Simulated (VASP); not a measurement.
# Hf8Si8O31 (a cell with a defect) in VASP: a series of runs, part 2 of 2

VASP 6.6.1. The steps go on from the part before.

## Step 4: Single point, PBE, collinear spin

The input, INCAR:

```
SYSTEM = Hf8Si8O31
PREC     = Accurate       ! precision mode
ENCUT    = 520            ! plane-wave cutoff, eV
EDIFF    = 1E-7           ! SCF threshold, eV
ISMEAR   = 0              ! smearing method
SIGMA    = 0.05           ! smearing width, eV
LREAL    = Auto         
LASPH    = .TRUE.         ! aspherical terms in the spheres
NELM     = 150            ! most SCF steps
ALGO     = Normal         ! electronic algorithm
ISIF     = 2              ! what is computed and relaxed
LWAVE    = .FALSE.        ! write WAVECAR
LCHARG   = .FALSE.        ! write CHGCAR
ISPIN    = 2              ! spin polarisation
MAGMOM   = 0.2 0 0 0 0.2 0 0 0 0 0 0 0 0.2 0 0 0 0 0 0 0 0 0 0 0.2 0 0 0 0 0 0 0 0 0 0 0.2 0 0 0 0 0 0 0 0 0 0 0 0 ! initial moments
LORBIT   = 11             ! projections on sites
LMAXMIX  = 4              ! l up to which the mixer works
GGA      = PE             ! functional
NBANDS   = 182            ! bands
NELECT   = 296.0        
LUSENCCL = .FALSE.
```

The input, KPOINTS:

```
regular mesh
0
G
  2 2 1
  0 0 0
```

The input, POSCAR:

```
Hf8Si8O31
1.0
    6.5725000000      0.0000000000      0.0000000000
    0.0000000000      6.5725000000      0.0000000000
    0.0000000000      0.0000000000     11.9264000000
Hf Si O
8 8 31
Direct
   -0.0001051782      0.4936644392      0.1281548500
    0.4999390458     -0.0014056252      0.3733774725
   -0.0000631554      0.5024016678      0.6257511797
    0.4999225563      0.0005526939      0.8743685192
   -0.0000683877      0.0069560700     -0.0006957881
   -0.0000470298     -0.0005824170      0.4947935675
    0.4999120635      0.4996501784      0.2506654198
    0.4999123786      0.5017142368      0.7506051197
    0.4999607160     -0.0003953107      0.1249240174
   -0.0000637799      0.4988408412      0.3752613088
    0.4999267245      0.0017432797      0.6238068079
   -0.0000841187      0.5099507673      0.8780198295
   -0.0000812829     -0.0360612610      0.2396148988
    0.4999147803      0.5014017676      0.0007492394
   -0.0000713748      0.0028867417      0.7487487970
    0.4999062583      0.4989974180      0.5004289379
    0.4998120432      0.3145221728      0.4093134626
   -0.0000846715      0.8175239640      0.6586549989
    0.4999766730      0.3152295687      0.9107626195
    0.6859702446     -0.0016928830      0.0348740586
    0.1841657901      0.5016531602      0.2838805444
    0.6857866066      0.0014674255      0.5336008389
    0.1852745413      0.5093419568      0.7875429822
   -0.0001481524      0.1767735262      0.1593022640
   -0.0000369913      0.1899347608      0.6602424400
    0.4998629909      0.6839766966      0.4099080582
    0.4999077203      0.6867077971      0.9104494363
    0.3138647237     -0.0016138350      0.0349142495
    0.3140694629      0.0013744739      0.5335959890
    0.8156287231      0.5017312087      0.2839312777
    0.8146098768      0.5093195535      0.7875112561
    0.5000890418      0.1859701401      0.2144188175
   -0.0000223468      0.6826339571      0.4660563470
    0.4998881302      0.1867128720      0.7151433435
   -0.0000971883      0.6901284018      0.9739196639
    0.1843267715     -0.0089204128      0.3366703873
    0.6860303571      0.5019681718      0.0910001064
    0.1848296554      0.0015128619      0.8400061290
    0.6852156411      0.4994536588      0.5910811528
   -0.0000586225      0.3133361610      0.4643374451
    0.4998743412      0.8131736516      0.2143506421
   -0.0000631833      0.3204945280      0.9660385294
    0.4999568570      0.8163360892      0.7147117427
    0.3138035554      0.5018401266      0.0909930401
    0.8155118107     -0.0092076506      0.3367029909
    0.3146441297      0.4995011858      0.5911220070
    0.8150363391      0.0015739254      0.8400002841
```

On the command line:

```console
> cat potpaw_PBE.64/Hf_pv/POTCAR potpaw_PBE.64/Si/POTCAR potpaw_PBE.64/O/POTCAR > POTCAR
> mpirun -np 1 vasp_std > vasp.out
```

Wall time 3.4 min (1 × NVIDIA H100 80GB with 1 thread of Intel Xeon 8481C, shared host); peak memory 1.6 GiB.

It converged, with:

```yaml
Free_energy: -431.3571 eV
Largest_force: 4.741 eV/Å
Net_moment: 0.88 μB per cell
Site_moments: Hf +0.04, -0.00, +0.00, +0.02 (each value once); Si +0.00, -0.00, +0.14 (each value once); O +0.01, +0.00, +0.06, -0.00 (each value once) μB
Valence_electrons_inside_the_program's_atomic_spheres: Hf 8.15, 8.21, 8.25, 8.19, 8.23 (each value once); Si 1.68, 1.69, 1.67, 1.66, 1.54 (each value once); O 5.16, 5.15, 5.10, 5.17, 5.11 (each value once)
```

Forces on the atoms (eV/Å):
```
Hf   0.001 -1.658 -0.684
Hf  -0.002  0.012  0.285
Hf  -0.001  0.010  0.124
Hf   0.001 -0.019 -0.318
Hf   0.000  1.027 -2.674
Hf  -0.002 -0.087  0.997
Hf   0.000 -0.149 -0.032
Hf   0.002 -0.028  0.044
Si  -0.003  0.193  0.095
Si  -0.001 -0.073  0.711
Si  -0.001  0.036  0.149
Si   0.001 -0.199 -0.457
Si   0.000  3.401  3.303
Si   0.001 -0.033 -0.317
Si   0.001  0.023 -0.074
Si  -0.001 -0.013  0.224
O    0.002 -0.293 -0.242
O   -0.001 -0.131 -0.229
O    0.000 -0.242 -0.024
O    0.679 -0.180  0.271
O   -0.152  0.340 -0.569
O    0.299 -0.001 -0.416
O    0.105  0.030 -0.030
O    0.000 -2.030  0.053
O    0.000  0.139 -0.231
O    0.000  0.313 -0.273
O    0.000  0.245 -0.063
O   -0.677 -0.179  0.270
O   -0.298  0.002 -0.414
O    0.152  0.337 -0.572
O   -0.107  0.031 -0.029
O   -0.002  0.096  0.166
O    0.000  0.295 -0.089
O   -0.001  0.101  0.062
O    0.001  0.654  1.052
O   -0.482 -0.628 -1.140
O    0.513  0.080  0.345
O    0.099  0.017  0.368
O    0.193  0.006  0.109
O    0.000 -0.367 -0.167
O    0.001 -0.114  0.143
O   -0.001 -0.349  0.537
O    0.000 -0.094  0.059
O   -0.515  0.081  0.346
O    0.487 -0.622 -1.143
O   -0.192  0.005  0.106
O   -0.100  0.016  0.368
```

Levels at points of the mesh, in eV from the Fermi level:
Spin up:
```tsv
k point	band 146	band 147	band 148	band 149	band 150	band 151
(0.00, 0.00, 0.00)	-0.13	-0.11	-0.09	0.15	4.68	4.69
(0.50, 0.00, 0.00)	-0.18	-0.09	-0.08	-0.02	4.38	4.74
(0.00, 0.50, 0.00)	-0.12	-0.07	-0.06	-0.04	4.50	4.83
(0.50, 0.50, 0.00)	-0.33	-0.32	-0.28	0.02	4.47	4.81
```
Spin down:
```tsv
k point	band 145	band 146	band 147	band 148	band 149	band 150	band 151	band 152
(0.00, 0.00, 0.00)	-0.12	-0.12	-0.08	0.15	0.46	4.88	5.01	5.62
(0.50, 0.00, 0.00)	-0.19	-0.09	-0.08	-0.01	0.59	4.58	5.06	5.50
(0.00, 0.50, 0.00)	-0.13	-0.11	-0.05	-0.03	0.96	4.83	5.08	5.17
(0.50, 0.50, 0.00)	-0.37	-0.32	-0.31	-0.27	0.99	4.77	4.92	5.17
```

Caveat: the k points lie up to 0.53 Å⁻¹ apart; the cell carries a net charge on a neutralising background, which shifts energy and pressure; the cell is charged against a uniform background, so pressure and absolute levels hang on convention; spin-orbit coupling is left out, which moves the levels of the heavy elements.
